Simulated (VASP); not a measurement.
Write the native input for VASP 6.6.1 that does the following.

| Quantity | Value |
| --- | --- |
| Task | single point |
| Functional | r2SCAN |
| Potentials or basis | VASP PAW PBE potentials, release 64 (I, Mg) |
| Cutoff | 520 eV |
| k mesh | 8 × 8 × 4 |
| Occupations | fermi-dirac, width 0.05 eV |
| Spin | no spin polarisation |
| Dipole correction | no |
| Further INCAR settings | ALGO = Normal; EDIFF = 1e-06; NBANDS = 15 |

MgI2:

```
I Mg
1.0
     4.16742    0.00000    0.00000
    -2.08371    3.60909    0.00000
     0.00000    0.00000    6.92556
I Mg
2 1
Direct
  0.66667 0.33333 0.75000
  0.33333 0.66667 0.25000
  0.00000 0.00000 0.00000
```

One way to write it, as run:

POSCAR

```
MgI2
1.0
    4.1674180176      0.0000000000      0.0000000000
   -2.0837090088      3.6090898714      0.0000000000
    0.0000000000      0.0000000000      6.9255642418
I Mg
2 1
Direct
    0.6666666667      0.3333333333      0.7500000000
    0.3333333333      0.6666666667      0.2500000000
    0.0000000000      0.0000000000      0.0000000000
```

INCAR.step1

```
SYSTEM = MgI2
PREC = Accurate
ENCUT = 520
ISMEAR = -1
SIGMA = 0.05
LREAL = .FALSE.
LASPH = .TRUE.
NELM = 60
NBANDS = 15
GGA = PE
ALGO = Normal
EDIFF = 1E-4
LWAVE = .TRUE.
LCHARG = .FALSE.
```

INCAR.step2

```
SYSTEM = MgI2
PREC = Accurate
ENCUT = 520
EDIFF = 1E-6
ISMEAR = -1
SIGMA = 0.05
LREAL = .FALSE.
LASPH = .TRUE.
NELM = 60
ALGO = Normal
ISIF = 2
LWAVE = .FALSE.
LCHARG = .TRUE.
METAGGA = R2SCAN
LMIXTAU = .TRUE.
LELF = .TRUE.
LVHAR = .TRUE.
NBANDS = 15
ISTART = 1
```

KPOINTS

```
Automatic mesh
0
G
  8 8 4
  0 0 0
```

Potentials or basis: VASP PAW PBE potentials, release 64 (I, Mg).

Command:

```sh
$ cat potpaw_PBE.64/I/POTCAR potpaw_PBE.64/Mg/POTCAR > POTCAR
$ cp INCAR.step1 INCAR
$ mpirun -np 1 vasp_std > vasp.out
$ cp INCAR.step2 INCAR
$ mpirun -np 1 vasp_std > vasp.out
```

Results of the run:

* Pressure: -0.6 GPa
* Largest force: 0.399 eV/Å
* Band gap on the k mesh: 4.07 eV (least direct gap 4.34 eV)

Caveat: the PAW data sets were made with another functional, which shifts forces and pressure a little; spin-orbit coupling is left out, which moves the levels of the heavy elements.

Wall time 4.3 min on 1 thread of Intel(R) Xeon(R) Platinum 8259CL CPU @ 2.50GHz (Skylake/Cascade Lake), on a shared host, peak memory 0.26 GiB.
